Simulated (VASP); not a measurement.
# C in VASP: notebook

C is run at these levels: PBE; tasks: single point.

Program: VASP 6.6.1. These are calculated values, not measurements. Logs are shortened: lines on timing, memory, paths and dates and some standing lists are left out, and cuts for length are marked.

### Step 1. The cell of the first run

The cell holds a slab with vacuum, 2 atoms: a = 2.220 Å, b = 2.220 Å, c = 28.000 Å, α = 90.00°, β = 90.00°, γ = 120.00°.

### Step 2. Single point, PBE

The input, INCAR:

```
SYSTEM = C
PREC = Accurate ; ENCUT = 520
EDIFF = 1E-6 ; ISMEAR = 0
SIGMA = 0.1 ; LREAL = .FALSE.
LASPH = .TRUE. ; NELM = 120
ALGO = Normal ; ISIF = 2
LWAVE = .FALSE. ; LCHARG = .FALSE.
LDIPOL = .TRUE. ; IDIPOL = 3
DIPOL = 0.5 0.5 0.500 ; GGA = PE
NBANDS = 11 ; GGA_COMPAT = .FALSE.
NELMDL = -8
```

The input, KPOINTS:

```
Automatic mesh
0
G
  21 21 1
  0 0 0
```

The input, POSCAR:

```
C
1.0
    2.2200000000      0.0000000000      0.0000000000
   -1.1100000000      1.9225763964      0.0000000000
    0.0000000000      0.0000000000     28.0000000000
C
2
Direct
    0.3333333333      0.6666666667      0.5076607143
    0.6666666667      0.3333333333      0.4923392857
```

Potentials or basis: VASP PAW PBE potentials, release 64 (C).

Command:

```bash
cat potpaw_PBE.64/C/POTCAR > POTCAR
mpirun -np 1 vasp_std > vasp.out
```

OUTCAR:

```text
SYSTEM = C
   PREC = Accurate
   ENCUT = 520
   EDIFF = 1E-6
   ISMEAR = 0
   LREAL = .FALSE.
   LASPH = .TRUE.
   NELM = 120
   ISIF = 2
   GGA = PE
   NELMDL = -8

 ion  position               nearest neighbor table
   1  0.333  0.667  0.508-   2 1.35   2 1.35   2 1.35
   2  0.667  0.333  0.492-   1 1.35   1 1.35   1 1.35

  LATTYP: Found a hexagonal cell.
 ALAT       =     2.2200000000
 C/A-ratio  =    12.6126126126

  Lattice vectors:

 A1 = (   2.2200000000,   0.0000000000,   0.0000000000)
 A2 = (  -1.1100000000,   1.9225763964,   0.0000000000)
 A3 = (   0.0000000000,   0.0000000000,  28.0000000000)

Analysis of symmetry for initial positions (statically):
=====================================================================
 Subroutine PRICEL returns:
 Original cell was already a primitive cell.

 Routine SETGRP: Setting up the symmetry group for a
 hexagonal supercell.

 Subroutine GETGRP returns: Found 12 space group operations
 (whereof 12 operations were pure point group operations)
 out of a pool of 24 trial point group operations.

The static configuration has the point symmetry D_3d.

Analysis of symmetry for dynamics (positions and initial velocities):
=====================================================================
 Subroutine PRICEL returns:
 Original cell was already a primitive cell.

 Routine SETGRP: Setting up the symmetry group for a
 hexagonal supercell.

 Subroutine GETGRP returns: Found 12 space group operations
 (whereof 12 operations were pure point group operations)
 out of a pool of 24 trial point group operations.

The dynamic configuration has the point symmetry D_3d.

 Subroutine INISYM returns: Found 12 space group operations
 (whereof 12 operations are pure point group operations),
 and found     1 'primitive' translations

----------------------------------------------------------------------------------------

                                     Primitive cell

  volume of cell :     119.5073

  direct lattice vectors                    reciprocal lattice vectors
     2.220000000  0.000000000  0.000000000     0.450450450  0.260067689  0.000000000
    -1.110000000  1.922576396  0.000000000     0.000000000  0.520135378  0.000000000
     0.000000000  0.000000000 28.000000000     0.000000000  0.000000000  0.035714286

  length of vectors
     2.220000000  2.220000000 28.000000000     0.520135378  0.520135378  0.035714286

  position of ions in fractional coordinates (direct lattice)
     0.333333333  0.666666667  0.507660714
     0.666666667  0.333333333  0.492339286

  ion indices of the primitive-cell ions
   primitive index   ion index
                 1           1
                 2           2

----------------------------------------------------------------------------------------

 KPOINTS: Automatic mesh

Automatic generation of k-mesh.
 Grid dimensions read from file:
 generate k-points for:   21   21    1

 Generating k-lattice:

  Cartesian coordinates                     Fractional coordinates (reciprocal lattice)
     0.021450021  0.012384176  0.000000000     0.047619048  0.000000000  0.000000000
     0.000000000  0.024768351  0.000000000     0.000000000  0.047619048  0.000000000
     0.000000000  0.000000000  0.035714286     0.000000000  0.000000000  1.000000000

  Length of vectors
     0.024768351  0.024768351  0.035714286

  Shift w.r.t. Gamma in fractional coordinates (k-lattice)
     0.000000000  0.000000000  0.000000000

 Subroutine IBZKPT returns following result:
 ===========================================

 Found     48 irreducible k-points:

 Following reciprocal coordinates:
            Coordinates               Weight
  0.000000  0.000000  0.000000      1.000000
  0.047619  0.000000  0.000000      6.000000
  0.095238  0.000000  0.000000      6.000000
  0.142857  0.000000  0.000000      6.000000
  0.190476  0.000000  0.000000      6.000000
  0.238095  0.000000  0.000000      6.000000
[... 16 lines left out ...]
  0.142857  0.095238  0.000000     12.000000
  0.190476  0.095238  0.000000     12.000000
 [... further k-points ...]
   k-points           NKPTS =     48   k-points in BZ     NKDIM =     48   number of bands    NBANDS=     11
   number of dos      NEDOS =    301   number of ions     NIONS =      2
   total plane-waves  NPLWV =  68040
   dimension x,y,z NGX =    18 NGY =   18 NGZ =  210
   dimension x,y,z NGXF=    36 NGYF=   36 NGZF=  420
   ions per type =               2
   NGX,Y,Z   is equivalent  to a cutoff of  13.48, 13.48, 12.47 a.u.
   NGXF,Y,Z  is equivalent  to a cutoff of  26.96, 26.96, 24.94 a.u.
 SYSTEM =  C
   PREC   = accura    normal or accurate (medium, high low for compatibility)
   ISTART =      0    job   : 0-new  1-cont  2-samecut
   ICHARG =      2    charge: 1-file 2-atom 10-const
   ISPIN  =      1    spin polarized calculation?
   LNONCOLLINEAR =      F non collinear calculations
   LSORBIT =      F    spin-orbit coupling
   LASPH  =      T    aspherical Exc in radial PAW
   ENCUT  =  520.0 eV  38.22 Ry    6.18 a.u.   4.13  4.13 52.06*2*pi/ulx,y,z
   NELM   =    120;   NELMIN=  2; NELMDL= -8     # of ELM steps
   EDIFF  = 0.1E-05   stopping-criterion for ELM
   LREAL  =      F    real-space projection
   EDIFFG = 0.1E-04   stopping-criterion for IOM
   NSW    =      0    number of steps for IOM
   IBRION =     -1    ionic relax: 0-MD 1-quasi-New 2-CG
   NFREE  =      0    steps in history (QN), initial steepest desc. (CG)
   ISIF   =      2    stress and relaxation
   ISYM   =      2    0-nonsym 1-usesym 2-fastsym
   POTIM  = 0.5000    time-step for ionic-motion
   TEBEG  =    0.0;   TEEND  =   0.0 temperature during run
   PSTRESS=    0.0 pullay stress
   NELECT =       8.0000    total number of electrons
   NUPDOWN=      -1.0000    fix difference up-down
   EMIN   =  10.00;   EMAX   =-10.00  energy-range for DOS
   EFERMI =   0.00;   METHOD = LEGACY
   ISMEAR =     0;   SIGMA  =   0.10  broadening in eV -4-tet -1-fermi 0-gaus
   EFERMI_NEDOS =   21; number of points for ismear=-14 and -15
   IALGO  =     38    algorithm
   IMIX   =      4    mixing-type and parameters
     AMIX     =   0.40;   BMIX     =  1.00
     AMIX_MAG =   1.60;   BMIX_MAG =  1.00
  volume/ion in A,a.u.               =      59.75       403.24
  Fermi-wavevector in a.u.,A,eV,Ry     =   0.664722  1.256142  6.011804  0.441855
  Thomas-Fermi vector in A             =   1.738497
   LORBIT       =      0    0 simple, 1 ext, 2 COOP (PROOUT), +10 PAW based schemes
   GGA     = PE    functional components
   LHFCALC =     F    Hartree Fock is set to
   AEXX    =    0.0000 exact exchange contribution
   IVDW    =     0    specifies the selected vdW correction
   LEPSILON=     F    determine dielectric tensor
   LRPA    =     F    only Hartree local field effects (RPA)
 non-spin polarized calculation
 Gauss-broadening in eV      SIGMA  =   0.10
  energy-cutoff  :      520.00
  volume of cell :      119.51
 maximum number of plane-waves:      3262
 NGX is ok and might be reduce to    18

 number of electron       8.0000001 magnetization

 dipolmoment           0.000000      0.000000     -0.000000 electrons x Angstroem

 Free energy of the ion-electron system (eV)
  ---------------------------------------------------
  ext. energy  EPLUGINS =         0.00000000
  ---------------------------------------------------
  free energy    TOTEN  =       -15.36493705 eV

  energy without entropy =      -15.36442531  energy(sigma->0) =      -15.36468118

 E-fermi :  -2.2869     XC(G=0):  -1.7014

 val. band max:       -2.2868851285   @ k =   0.3333   0.3333   0.0000
 cond. band min:      -2.2868851249   @ k =   0.3333   0.3333   0.0000
 fundamental gap:      0.0000000036
 Fermi energy:        -2.2868851267

 k-point     1 :       0.0000    0.0000    0.0000
  band No.  band energies     occupation
      1     -23.7812      2.00000
      2     -11.5722      2.00000
      3      -2.7588      2.00000
      4      -2.7588      2.00000
      5      -1.2126      0.00000
      6       0.9640      0.00000
      7       1.2118      0.00000
      8       1.6188      0.00000
      9       1.6820      0.00000
     10       2.6246      0.00000
     11       2.6321      0.00000

 k-point     2 :       0.0476    0.0000    0.0000
  band No.  band energies     occupation
      1     -23.7148      2.00000
      2     -11.4983      2.00000
      3      -3.0495      2.00000
      4      -2.9273      2.00000
      5      -1.1392      0.00000
      6       1.0567      0.00000
      7       1.3037      0.00000
      8       1.7111      0.00000
      9       1.7715      0.00000
     10       2.7169      0.00000
     11       2.7190      0.00000

 k-point     3 :       0.0952    0.0000    0.0000
  band No.  band energies     occupation
      1     -23.5159      2.00000
      2     -11.2787      2.00000
      3      -3.8559      2.00000
      4      -3.3808      2.00000
      5      -0.9222      0.00000
      6       1.3331      0.00000
      7       1.5793      0.00000
      8       1.9877      0.00000
      9       2.0396      0.00000
     10       2.9783      0.00000
     11       2.9932      0.00000
[... 267 lines left out ...]
 k-point    23 :       0.1429    0.0952    0.0000
  band No.  band energies     occupation
      1     -22.5246      2.00000
      2     -10.2611      2.00000
      3      -6.5278      2.00000
      4      -5.4640      2.00000
      5       0.0580      0.00000
      6       2.7043      0.00000
      7       2.9533      0.00000
      8       3.3558      0.00000
      9       3.3671      0.00000
     10       4.2320      0.00000
     11       4.3689      0.00000

 k-point    24 :       0.1905    0.0952    0.0000
  band No.  band energies     occupation
      1     -21.9327      2.00000
      2      -9.8507      2.00000
      3      -7.6966      2.00000
      4      -6.2090      2.00000
      5       0.5122      0.00000
      6       3.5216      0.00000
      7       3.7688      0.00000
      8       4.1064      0.00000
      9       4.1931      0.00000
     10       4.9281      0.00000
     11       5.1912      0.00000

 [... further k-points ...]

------------------------ aborting loop because EDIFF is reached ----------------------------------------

 vacuum level on the upper side and lower side of the slab       (xc-potential included)        -0.010        -0.010

  FORCE on cell =-STRESS in cart. coord.  units (eV):
  Direction    XX          YY          ZZ          XY          YZ          ZX
  --------------------------------------------------------------------------------------
  -------------------------------------------------------------------------------------
  Total       15.1887142     15.1887142     -2.9098045      0.0000000      0.0000000      0.0000000
  in kB      203.6277582    203.6277582    -39.0103440      0.0000000      0.0000000      0.0000000
  external PRESSURE =     122.7483908 kB  Pullay stress =       0.0000000 kB

 VOLUME and BASIS-vectors are now :
 -----------------------------------------------------------------------------
  energy-cutoff  :      520.00
  volume of cell :      119.51
      direct lattice vectors                 reciprocal lattice vectors
     2.220000000  0.000000000  0.000000000     0.450450450  0.260067689  0.000000000
    -1.110000000  1.922576396  0.000000000     0.000000000  0.520135378  0.000000000
     0.000000000  0.000000000 28.000000000     0.000000000  0.000000000  0.035714286

 POSITION                                       TOTAL-FORCE (eV/Angst)
 -----------------------------------------------------------------------------------
     -0.00000      1.28172     14.21450         0.000000      0.000000     -6.746491
      1.11000      0.64086     13.78550        -0.000000     -0.000000      6.746491
 -----------------------------------------------------------------------------------
    total drift:                                0.000000      0.000000     -0.000000

  FREE ENERGIE OF THE ION-ELECTRON SYSTEM (eV)
  ---------------------------------------------------
  free  energy   TOTEN  =       -15.3649370470 eV

  energy  without entropy=      -15.3644253104  energy(sigma->0) =      -15.36468118

 vacuum level on the upper side and lower side of the slab         1.199         1.199
```

Run time: 78 s. Hardware: 1 thread of Intel Xeon 8481C, shared host; peak memory 0.25 GiB.

Results:

```
Free energy            : -15.3649 eV
Largest force          : 6.746 eV/Å
Band gap on the k mesh : zero (filled and empty bands touch)
```

Forces in eV/Å, atoms in the order of the input:
```
C    0.000  0.000 -6.746
C    0.000  0.000  6.746
```

Levels at points of the mesh, in eV from the Fermi level:
```
           k point  band 1  band 2  band 3  band 4  band 5  band 6  band 7  band 8
(0.00, 0.00, 0.00)  -21.49   -9.29   -0.47   -0.47    1.07    3.25    3.50    3.91
```

### Step 3. Single point, PBE

The input, INCAR:

```
SYSTEM = C
PREC = Accurate
ENCUT = 520
EDIFF = 1E-6
ISMEAR = 0
SIGMA = 0.1
LREAL = .FALSE.
LASPH = .TRUE.
NELM = 120
ALGO = Normal
ISIF = 2
LWAVE = .FALSE.
LCHARG = .TRUE.
LDIPOL = .TRUE.
IDIPOL = 3
DIPOL = 0.5 0.5 0.500
GGA = PE
LELF = .TRUE.
LVHAR = .TRUE.
LVACPOTAV = .TRUE.
NBANDS = 11
GGA_COMPAT = .FALSE.
NELMDL = -8
```

The input, KPOINTS:

```
regular mesh
0
G
  21 21 1
  0 0 0
```

The input, POSCAR:

```
C
1.0
    2.2200000000      0.0000000000      0.0000000000
   -1.1100000000      1.9225763964      0.0000000000
    0.0000000000      0.0000000000     28.0000000000
C
2
Direct
    0.3333333333      0.6666666667      0.5101964286
    0.6666666667      0.3333333333      0.4898035714
```

Potentials or basis: VASP PAW PBE potentials, release 64 (C).

Command:

```bash
cat potpaw_PBE.64/C/POTCAR > POTCAR
mpirun -np 1 vasp_std > vasp.out
```

Run time: 2 min. Hardware: 1 thread of Intel Xeon 8481C, shared host; peak memory 0.25 GiB.

It converged, with:

```
Free energy            : -14.2181 eV
Largest force          : 8.798 eV/Å
Band gap on the k mesh : zero (bands 4 and 5 overlap by 0.87 eV)
```

Forces in eV/Å, atoms in the order of the input:
```
C    0.000  0.000 -8.798
C    0.000  0.000  8.798
```

Levels at points of the mesh, in eV from the Fermi level:
```
           k point  band 2  band 3  band 4  band 5  band 6  band 7
(0.00, 0.00, 0.00)   -9.36   -0.14    0.46    0.46    3.20    3.59
```

[end of part 1 of 2]

The gap in the log of VASP goes by the Fermi energy; the results here count the filled bands.